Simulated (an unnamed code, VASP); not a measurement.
**One calculation of Cd2Ru, two programs**

```
CELL_PARAMETERS angstrom
3.93332 0.00000 0.00000
-1.96666 3.40635 0.00000
0.00000 0.00000 4.24694
ATOMIC_POSITIONS crystal
Cd 0.33333 0.66667 0.50000
Cd 0.66667 0.33333 0.50000
Ru 0.00000 0.00000 0.00000
```

Alike in both runs: task single point; functional r2SCAN; k mesh 6 × 6 × 4; occupations gaussian, width 0.1 eV; no spin polarisation.

|  | VASP | unnamed code |
| --- | --- | --- |
| version | VASP 6.6.1 | unnamed code |
| potentials or method | VASP PAW PBE potentials, release 64 (Cd_sv_GW, Ru_sv) | scalar-relativistic, plane waves, PAW |
| plane-wave cutoff (eV) | 700 | 500 |
| valence electrons in the cell | 56 | 56 |

VASP gave:

- gap on the k mesh at the Fermi level (eV): none
- pressure (GPa): 20.0
- traceless stress, the component that is largest in VASP (GPa): -42.42

Problem. Estimate the unnamed code's values.

Solution. gap on the k mesh at the Fermi level (eV): none; pressure (GPa): 20.0; traceless stress, the component that is largest in VASP (GPa): -42.36.

VASP's potentials were made for PBE, not for r2SCAN. A gap of «none» marks a metal or a gap that the smearing closes. The functional is the same, so the differences come from potentials, cutoffs and numerics.

The k mesh is coarse, so the values compare programs but aren't converged.

Run times:

- unnamed code: 4.7 s of wall time on 1 thread of an Intel Xeon Platinum 8488C (Sapphire Rapids), started by `dft run input.yaml --threads 1 --pin off --max-ram 2560MiB --backend cpu --events-out ev --progress --plain --runs-dir out`.

Each time is that of a single run on a host shared with other jobs, which can slow it. A run may also have computed things that aren't shown. The unnamed code was a development build. These times show the scale of the cost.
